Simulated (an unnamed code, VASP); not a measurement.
# One calculation of MgZn35O35, two programs

```
Zn O Mg
1.0
     9.83974    0.00000    0.00000
    -4.91987    8.52147    0.00000
     0.00000    0.00000   10.58810
Zn O Mg
35 35 1
Direct
  0.22550 0.11377 0.25114
  0.10555 0.21568 0.99323
  0.21540 0.09977 0.75454
  0.13833 0.23636 0.52628
  0.22112 0.44471 0.21551
  0.10388 0.55547 0.99528
  0.20897 0.43423 0.75234
  0.10512 0.57283 0.51590
  0.22432 0.77998 0.25089
  0.10704 0.88640 0.00446
  0.21734 0.77614 0.75462
  0.11782 0.89650 0.49871
  0.55832 0.11352 0.25188
  0.44273 0.22165 0.99712
  0.55005 0.10869 0.75070
  0.45246 0.22549 0.49879
  0.56348 0.44056 0.24216
  0.44373 0.55487 0.00181
  0.53666 0.43323 0.74014
  0.56394 0.79032 0.24760
  0.44080 0.89032 0.00294
  0.56310 0.80006 0.76103
  0.45196 0.89240 0.50071
  0.89702 0.11766 0.25703
  0.77362 0.22062 0.00529
  0.87322 0.10241 0.75545
  0.78596 0.22419 0.50088
  0.89010 0.44643 0.24960
  0.77183 0.55499 0.99499
  0.87274 0.43837 0.75237
  0.78642 0.55863 0.49887
  0.89112 0.77852 0.25144
  0.77920 0.88838 0.00540
  0.88384 0.77338 0.74956
  0.79421 0.90490 0.49838
  0.22933 0.11955 0.44021
  0.11432 0.22303 0.18575
  0.22018 0.10699 0.94219
  0.09272 0.20203 0.70952
  0.11226 0.55842 0.18773
  0.22092 0.44510 0.94081
  0.09895 0.55120 0.69808
  0.22860 0.77861 0.44055
  0.11343 0.89079 0.19286
  0.22017 0.77792 0.94185
  0.10493 0.88116 0.68709
  0.56340 0.11333 0.44053
  0.44582 0.22094 0.18567
  0.55381 0.10988 0.93894
  0.43559 0.21286 0.68786
  0.57078 0.44362 0.42954
  0.44807 0.55856 0.20025
  0.54780 0.44442 0.92978
  0.33687 0.45778 0.60388
  0.56991 0.79032 0.43725
  0.44548 0.89139 0.19038
  0.55318 0.77618 0.94368
  0.43839 0.88243 0.68993
  0.91803 0.13198 0.44650
  0.78144 0.22362 0.19398
  0.88121 0.10783 0.94357
  0.77067 0.21831 0.68931
  0.89948 0.44771 0.43935
  0.78310 0.55934 0.18391
  0.88174 0.44115 0.93998
  0.76113 0.55050 0.68727
  0.89431 0.78138 0.44055
  0.78517 0.89544 0.19319
  0.88682 0.77773 0.93813
  0.76818 0.87998 0.68716
  0.47645 0.56922 0.47126
```

Alike in both runs: task single point; functional r2SCAN; k mesh 1 × 1 × 1; occupations fermi-dirac, width 0.01 eV; no spin polarisation.

|  | VASP | unnamed code |
| --- | --- | --- |
| version | VASP 6.6.1 | unnamed code |
| potentials or method | VASP PAW PBE potentials, release 64 (Zn, O, Mg) | plane-wave PAW DFT |
| plane-wave cutoff (eV) | 580 | 500 |
| valence electrons in the cell | 632 | 640 |

|  | VASP | unnamed code | unnamed code less VASP |
| --- | --- | --- | --- |
| gap on the k mesh at the Fermi level (eV) | 2.11 | 2.12 | +0.008 |
| rms of the force components (eV/Å) | 0.025 | 0.033 | +0.0081 |

VASP's potentials were made for PBE, not for r2SCAN. With one functional, cell and mesh, what is left measures potentials, basis and numerics. VASP's potentials hold 632 valence electrons a cell and the unnamed code's 640, so a difference there can come from the potentials and not from the codes.

How long it took:

|  | VASP | unnamed code |
| --- | --- | --- |
| wall time | not given | 23 s |
| run on | 1 core | 8 threads |
| processor | Intel Xeon 8259CL | Intel Xeon at 2.5 GHz (Skylake/Cascade Lake) |
| launch command | `mpirun -np 1 vasp_gam > vasp.out` | `dft run input.yaml --threads 8 --pin off --max-ram 19783MiB --backend cpu --events-out ev --progress --plain --runs-dir out` |

Each run was timed once on a host shared with other jobs, which can slow it. A time includes anything else that the run computed. The unnamed code was a development build. These times show the scale of the cost.
